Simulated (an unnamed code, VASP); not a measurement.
Two plane-wave programs on HfO2

The input INCAR:

```
SYSTEM = HfO2
  PREC = Accurate
  ENCUT = 520
  EDIFF = 1E-6
  ISMEAR = 0
  SIGMA = 0.01
  LREAL = .FALSE.
  LASPH = .TRUE.
  NELM = 80
  ALGO = Normal
  ISIF = 2
  LWAVE = .FALSE.
  LCHARG = .FALSE.
  GGA = PS
  NBANDS = 31
```

The input KPOINTS:

```
regular mesh
0
G
  6 6 6
  0 0 0
```

Contents of POSCAR:

```
HfO2
1.0
    3.5670489357      0.0000000000      0.0000000000
    0.0000000000      3.5670489357      0.0000000000
    0.0000000000      0.0000000000      5.1659323253
Hf O
2 4
Direct
    0.5000000000      0.5000000000      0.5000000000
    0.0000000000      0.0000000000      0.0000000000
    0.0000000000      0.5000000000      0.7001030873
    0.5000000000      0.0000000000      0.7998969127
    0.5000000000      0.0000000000      0.2998969127
    0.0000000000      0.5000000000      0.2001030873
```

Input for the unnamed code:

```yaml
crystal:
  lattice:
    - [3.5670489357, 0.0, 0.0]
    - [0.0, 3.5670489357, 0.0]
    - [0.0, 0.0, 5.1659323253]
  atoms:
    - { symbol: Hf, position: [0.5, 0.5, 0.5] }
    - { symbol: Hf, position: [0.0, 0.0, 0.0] }
    - { symbol: O, position: [0.0, 0.5, 0.7001030873] }
    - { symbol: O, position: [0.5, 0.0, 0.7998969127] }
    - { symbol: O, position: [0.5, 0.0, 0.2998969127] }
    - { symbol: O, position: [0.0, 0.5, 0.2001030873] }
basis:
  ecutwfc: 420
kpoints:
  mp_grid: { grid: [6, 6, 6] }
hamiltonian:
  xc: pbesol
scf:
  occupations: { method: gaussian, width: 0.01 }
  n_extra_bands: 24
output:
  eigenvalues: true
  optics: { e_range: [0, 14], sigma: 0.1, nscf_kmesh: { grid: [10, 10, 8] } }
checkpoint:
  read: start.run
  write: ck
  compress: false
  write_wavefunctions: false
  write_every: 100000
```

Alike in both runs: task single point; functional PBEsol; k mesh 6 × 6 × 6; occupations gaussian, width 0.01 eV; no spin polarisation.

|  | VASP | unnamed code |
| --- | --- | --- |
| version | VASP 6.6.1 | unnamed code |
| potentials or method | VASP PAW PBE potentials, release 64 (Hf_pv, O) | scalar-relativistic, plane waves, PAW |
| plane-wave cutoff (eV) | 520 | 420 |
| valence electrons in the cell | 44 | 76 |

```tsv
	VASP	unnamed code	unnamed code less VASP
gap on the k mesh at the Fermi level (eV)	4.57	4.57	0.000
least direct gap on the mesh (eV)	4.65	4.65	+0.002
```

VASP's potentials were made for PBE, not for PBEsol. VASP's potentials hold 44 valence electrons a cell and the unnamed code's 76, so a difference there can come from the potentials and not from the codes.

Spin-orbit coupling is off throughout.

Time and hardware:

|  | unnamed code | VASP |
| --- | --- | --- |
| wall time | 95 s | not given |
| run on | 1 thread | 1 core |
| processor | Intel Xeon 6975P-C (Granite Rapids) | AMD EPYC 9R45 (Zen 5) |
| launch command | `dft run input.yaml --threads 1 --pin off --max-ram 3072MiB --backend cpu --events-out ev --progress --plain --runs-dir out` | `mpirun -np 1 vasp_std > vasp.out` |

Each time is that of a single run on a shared host, so it is rough. A time includes anything else that the run computed. The unnamed code was a development build.
